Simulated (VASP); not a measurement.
A run of VASP 6.6.1 is set up as follows.

Contents of INCAR:

```
PREC = Accurate
ENCUT = 500
EDIFF = 1E-7
ISMEAR = -1
SIGMA = 0.05
LREAL = False
LASPH = True
NELM = 120
ALGO = Normal
ISIF = 3
LWAVE = False
LCHARG = False
GGA = PS
IBRION = 2
NSW = 80
EDIFFG = -0.03
GGA_COMPAT = False
NELMIN = 4
```

The input KPOINTS:

```
Automatic mesh
0
Gamma
  7 7 7
```

POSCAR

```
W
1.0
    3.1563832141      0.0000000000      0.0000000000
    0.0000000000      3.1563832141      0.0000000000
    0.0000000000      0.0000000000      3.1563832141
W
2
Direct
    0.0000000000      0.0000000000      0.0000000000
    0.5000000000      0.5000000000      0.5000000000
```

Potentials or basis: VASP PAW PBE potentials, release 64 (W_sv).

The run is started by

```sh
$ cat potpaw_PBE.64/W_sv/POTCAR > POTCAR
$ mpirun -np 1 vasp_std > vasp.out
```

Task: Predict the space group after relaxing (to 0.1 Å).

Result: Im-3m (No. 229).

Task: Predict the relaxed volume.

Result: 15.75 Å³/atom.

Task: Predict the band gap on the k mesh.

Result: Zero (bands 14 and 15 overlap by 0.33 eV).

Task: Estimate the relaxed cell.

Result: a = 3.158 Å, b = 3.158 Å, c = 3.158 Å, α = 90.00°, β = 90.00°, γ = 90.00°.

Step by step:
```tsv
step	energy change (eV)	largest force (eV/Å)	pressure (GPa)	volume (Å³)
1	0.0000	0.0000	0.65	31.45
2	0.0015	0.0000	-2.29	31.74
3	-0.0001	0.0000	0.01	31.51
```

Caveat: the PAW data sets were made with another functional, which shifts forces and pressure a little; spin-orbit coupling is left out, which moves the levels of the heavy elements.

The PBEsol cell relaxation behind this (2 atoms in its input) took 18 s of wall time on one MPI rank of Intel Xeon 8481C. The host was shared, so the time is rough.
